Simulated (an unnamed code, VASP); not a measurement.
**Hf2N: VASP beside the unnamed code**

The input INCAR:

```
ALGO = Normal
EDIFF = 1E-6
ENCUT = 520
GGA = CA
ISIF = 2
ISMEAR = 0
LASPH = True
LCHARG = False
LREAL = False
LWAVE = False
NBANDS = 34
NELM = 100
PREC = Accurate
SIGMA = 0.15
```

KPOINTS

```
k-points
0
Gamma
  8 8 12
```

Contents of POSCAR:

```
Hf2N
1.0
    4.8845074885      0.0000000000      0.0000000000
    0.0000000000      5.2521585898      0.0000000000
    0.0000000000      0.0000000000      3.2005839592
Hf N
4 2
Direct
    0.3092031779      0.2816036895      0.0000000000
    0.6907968221      0.7183963105      0.0000000000
    0.8092031779      0.2183963105      0.5000000000
    0.1907968221      0.7816036895      0.5000000000
    0.0000000000      0.0000000000      0.0000000000
    0.5000000000      0.5000000000      0.5000000000
```

Input for the unnamed code:

```yaml
crystal:
  lattice:
    - [4.8845074885, 0.0, 0.0]
    - [0.0, 5.2521585898, 0.0]
    - [0.0, 0.0, 3.2005839592]
  atoms:
    - { symbol: Hf, position: [0.3092031779, 0.2816036895, 0.0] }
    - { symbol: Hf, position: [0.6907968221, 0.7183963105, 0.0] }
    - { symbol: Hf, position: [0.8092031779, 0.2183963105, 0.5] }
    - { symbol: Hf, position: [0.1907968221, 0.7816036895, 0.5] }
    - { symbol: "N", position: [0.0, 0.0, 0.0] }
    - { symbol: "N", position: [0.5, 0.5, 0.5] }
basis:
  ecutwfc: 520.0
kpoints:
  mp_grid: { grid: [8, 8, 12] }
hamiltonian:
  xc: lda
  pseudopotentials: { kind: paw, paw: { folder: soft_1 } }
scf:
  occupations: { method: gaussian, width: 0.15 }
output:
  forces: true
  stress: true
  eigenvalues: true
```

Change from the starting cell: mode 4 frozen in at +0.102 Å, normal strain along x -0.0700.

Alike in both runs: task single point; functional LDA; k mesh 8 × 8 × 12; occupations gaussian, width 0.15 eV; no spin polarisation.

```csv
,VASP,unnamed code
version,VASP 6.6.1,unnamed code
potentials or method,"VASP PAW LDA potentials, release 64 (Hf_pv, N), cutoff 520 eV","scalar-relativistic, plane waves, PAW"
valence electrons in the cell,50,114
```

The unnamed code gave:

* gap on the k mesh at the Fermi level (eV): none
* pressure (GPa): 18.2
* traceless stress, the component that is largest in VASP (GPa): 14.87
* rms of the force components (eV/Å): 0.165

Task: What did VASP give for the same quantities?

Result: gap on the k mesh at the Fermi level (eV): none; pressure (GPa): 18.3; traceless stress, the component that is largest in VASP (GPa): 14.93; rms of the force components (eV/Å): 0.168.

LDA's correlation is that of Perdew and Zunger in VASP and of Perdew and Wang (1992) in the unnamed code. Atom by atom the forces differ by 0.003 eV/Å (rms over components). A gap of «none» marks a metal or a gap that the smearing closes. VASP's potentials hold 50 valence electrons a cell and the unnamed code's 114, so a difference there can come from the potentials and not from the codes.

Spin-orbit coupling is off throughout.

Time and hardware:

- unnamed code: 49 s of wall time on 4 threads of an Arm Neoverse N1, started by `dft run input.yaml --threads 4 --pin off --max-ram 8192MiB --backend cpu --events-out ev --progress --plain --runs-dir out`.

Each time is that of a single run on a shared host, so it is rough. A time includes anything else that the run computed. The unnamed code was a development build.
